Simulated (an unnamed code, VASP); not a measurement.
## MoSe2: VASP beside the unnamed code

```xyz
3
Lattice="3.3260 0.0000 0.0000 -1.6630 2.8804 0.0000 0.0000 0.0000 32.6833" Properties=species:S:1:pos:R:3 pbc="T T T"
Se    0.0000    1.9203   14.7243
Se    0.0000    1.9203   17.9583
Mo    0.0000    0.0000   16.3412
```

Alike in both runs: task single point; functional PBE; dispersion D3(BJ); k mesh 9 × 9 × 1; occupations gaussian, width 0.02 eV; no spin polarisation.

```csv
,VASP,unnamed code
version,VASP 6.6.1,unnamed code
potentials or method,"VASP PAW PBE potentials, release 64 (Se, Mo_sv), cutoff 400 eV","scalar-relativistic, plane waves, PAW"
valence electrons in the cell,26,46
```

The unnamed code gave:

* gap on the k mesh at the Fermi level (eV): 1.36
* least direct gap on the mesh (eV): 1.36
* rms of the force components (eV/Å): 0.348

Question: Which values does VASP return?

Answer: gap on the k mesh at the Fermi level (eV): 1.36; least direct gap on the mesh (eV): 1.36; rms of the force components (eV/Å): 0.369.

VASP's potentials hold 26 valence electrons a cell and the unnamed code's 46, so a difference there can come from the potentials and not from the codes. The unnamed code's warnings: structure snapped to symmetry.

Run times:

|  | VASP | unnamed code |
| --- | --- | --- |
| wall time | not given | 11 s |
| run on | 1 core | 2 threads |
| processor | Intel Xeon Platinum 8259CL (Skylake/Cascade Lake) | Arm Neoverse N1 |
| launch command | `mpirun -np 1 vasp_std > vasp.out` | `dft run input.yaml --threads 2 --pin off --max-ram 6144MiB --backend cpu --events-out ev --progress --plain --runs-dir out` |

Each time is that of a single run on a host shared with other jobs, which can slow it. A run may also have computed things that aren't shown. The unnamed code was a development build. These times show the scale of the cost.
